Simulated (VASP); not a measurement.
Wanted: the native input for a VASP 6.6.1 run.

```yaml
Task: relaxation of shape and atoms at fixed volume
Functional: PBE
Potentials_or_basis: VASP PAW PBE potentials, release 64 (Bi_d, O)
Cutoff: 600 eV
k_mesh: 10 × 10 × 10
Occupations: gaussian, width 0.1 eV
Spin: no spin polarisation
Dipole_correction: no
Further_INCAR_settings: ALGO = Normal; EDIFF = 1e-07; IBRION = 2; EDIFFG = -0.01; NSW = 50; ISIF = 4
```

The structure of BiO4 lies in POSCAR:

```
BiO4
1.0
   -2.1757914257      2.1757914257      3.9340462579
    2.1757914257     -2.1757914257      3.9340462579
    2.1757914257      2.1757914257     -3.9340462579
Bi O
1 4
Direct
    0.0000000000      0.0000000000      0.0000000000
    0.8385652259      0.3385652259      0.5000000000
    0.6614347741      0.1614347741      0.5000000000
    0.1614347741      0.6614347741      0.5000000000
    0.3385652259      0.8385652259      0.5000000000
```

One way to write it, as run:

INCAR

```
  PREC = Accurate
  ENCUT = 600
  EDIFF = 1E-7
  ISMEAR = 0
  SIGMA = 0.1
  LREAL = F
  LASPH = T
  NELM = 120
  ALGO = Normal
  ISIF = 4
  LWAVE = F
  LCHARG = F
  GGA = PE
  IBRION = 2
  NSW = 50
  EDIFFG = -0.01
  GGA_COMPAT = F
  NELMIN = 4
```

KPOINTS

```
Automatic mesh
0
Gamma
  10 10 10
```

Potentials or basis: VASP PAW PBE potentials, release 64 (Bi_d, O).

Launch:

```bash
$ cat potpaw_PBE.64/Bi_d/POTCAR potpaw_PBE.64/O/POTCAR > POTCAR
$ mpirun -np 1 vasp_std > vasp.out
```

It gave:

The energy gained by relaxing is 0.1 meV/atom. The ionic steps are 4, the pressure after relaxing is -4.2 GPa and the largest force after relaxing is 0.009 eV/Å. The band gap on the k mesh is zero (an odd number of electrons rules out a gap without spin polarisation).

Caveat: spin-orbit coupling is left out, which moves the levels of the heavy elements; an odd number of electrons without spin polarisation forces a metal; a magnetic or distorted state may lie lower.

It took 12 min on 1 thread of Oxide Virtual Turin-like Processor, with other jobs on the host, peak memory 0.34 GiB.
